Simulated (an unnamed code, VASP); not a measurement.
## LiSi16 in VASP and in the unnamed code

```
CELL_PARAMETERS angstrom
0.00000 5.43000 5.43000
5.43000 0.00000 5.43000
5.43000 5.43000 0.00000
ATOMIC_POSITIONS crystal
Si 0.99973 0.00023 0.00050
Si 0.12214 0.12258 0.12282
Si 0.99821 0.99855 0.50205
Si 0.12212 0.12252 0.63340
Si 0.99824 0.50181 0.99875
Si 0.12214 0.63314 0.12276
Si 0.99817 0.50179 0.50203
Si 0.12812 0.62408 0.62428
Si 0.50137 0.99863 0.99880
Si 0.63266 0.12258 0.12280
Si 0.50137 0.99854 0.50204
Si 0.62372 0.12843 0.62430
Si 0.50138 0.50181 0.99874
Si 0.62374 0.62411 0.12858
Si 0.49984 0.50015 0.50031
Si 0.62368 0.62407 0.62427
Li 0.24972 0.25025 0.25054
```

Alike in both runs: functional LDA; k mesh 2 × 2 × 2; occupations gaussian, width 0.02 eV; collinear spin.

The unnamed code relaxed the structure, and its values are those at the end. VASP's run is a single point on that final structure, the one shown.

```csv
,VASP,unnamed code
version,VASP 6.6.1,unnamed code
potentials or method,"VASP PAW LDA potentials, release 64 (Si, Li_sv), cutoff 520 eV","scalar-relativistic, plane waves, PAW"
valence electrons in the cell,67,67
```

```tsv
	VASP	unnamed code	unnamed code less VASP
rms of the force components (eV/Å)	0.006	0.005	-0.0004
net moment per atom (μB)	0.01	0.00	-0.005
```

LDA's correlation is that of Perdew and Zunger in VASP and of Perdew and Wang (1992) in the unnamed code. The unnamed code's warnings: seeded moment not kept.

The k mesh is coarse, so the values compare programs but aren't converged. Noted on VASP's run: the cutoff is short for stress, so the pressure is rough.

How long it took:

|  | VASP | unnamed code |
| --- | --- | --- |
| wall time | not given | 28 s |
| run on | 1 core | 2 threads |
| processor | AMD EPYC 9R45 (Zen 5) | Intel Xeon at 2.6 GHz (Ice Lake) |
| launch command | `mpirun -np 1 vasp_std > vasp.out` | `dft run input.yaml --threads 2 --pin off --max-ram 5120MiB --backend cpu --events-out ev --progress --plain --runs-dir out` |

Each run was timed once on a host shared with other jobs, which can slow it. The unnamed code's time covers its whole relaxation, of 4 steps. The unnamed code was a development build.
